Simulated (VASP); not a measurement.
Wanted: the native input for a VASP 6.6.1 run.

* Task: single point
* Functional: LDA
* Potentials or basis: VASP PAW LDA potentials, release 64 (Co)
* Cutoff: 600 eV
* k mesh: 11 × 11 × 15
* Occupations: fermi-dirac, width 0.1 eV
* Spin: no spin polarisation
* Dipole correction: no
* Further INCAR settings: ALGO = Normal; EDIFF = 1e-06; NBANDS = 20

The structure of Co lies in POSCAR:

```
Co
1.0
    3.9634931307      0.0000000000      0.0000000000
   -1.9817465654      3.4324857389      0.0000000000
    0.0000000000      0.0000000000      2.4264302084
Co
3
Direct
    0.0000000000      0.0000000000      0.0000000000
    0.3333333333      0.6666666667      0.5000000000
    0.6666666667      0.3333333333      0.5000000000
```

This cell differs from its parent crystal: volume scaled by 1.12.

One way to write it, as run:

INCAR

```
ALGO     = Normal         # electronic algorithm
EDIFF    = 1E-6           # SCF threshold, eV
ENCUT    = 600            # plane-wave cutoff, eV
GGA      = CA             # functional
GGA_COMPAT= F            
ISIF     = 2              # what is computed and relaxed
ISMEAR   = -1             # smearing method
LASPH    = T              # aspherical terms in the spheres
LCHARG   = F              # write CHGCAR
LREAL    = F              # projectors in reciprocal space
LWAVE    = F              # write WAVECAR
NBANDS   = 20             # bands
NELM     = 120            # most SCF steps
PREC     = Accurate       # precision mode
SIGMA    = 0.1            # smearing width, eV
```

KPOINTS

```
k-points
0
Gamma
  11 11 15
```

Potentials or basis: VASP PAW LDA potentials, release 64 (Co).

Run with:

```sh
$ cat potpaw_LDA.64/Co/POTCAR > POTCAR
$ mpirun -np 1 vasp_std > vasp.out
```

It gave:

```
Pressure : -25.8 GPa
```

Caveat: the run has no spin polarisation.

It took 55 s on 1 thread of Intel Xeon 6975P-C, with other jobs on the host, peak memory 0.2 GiB.
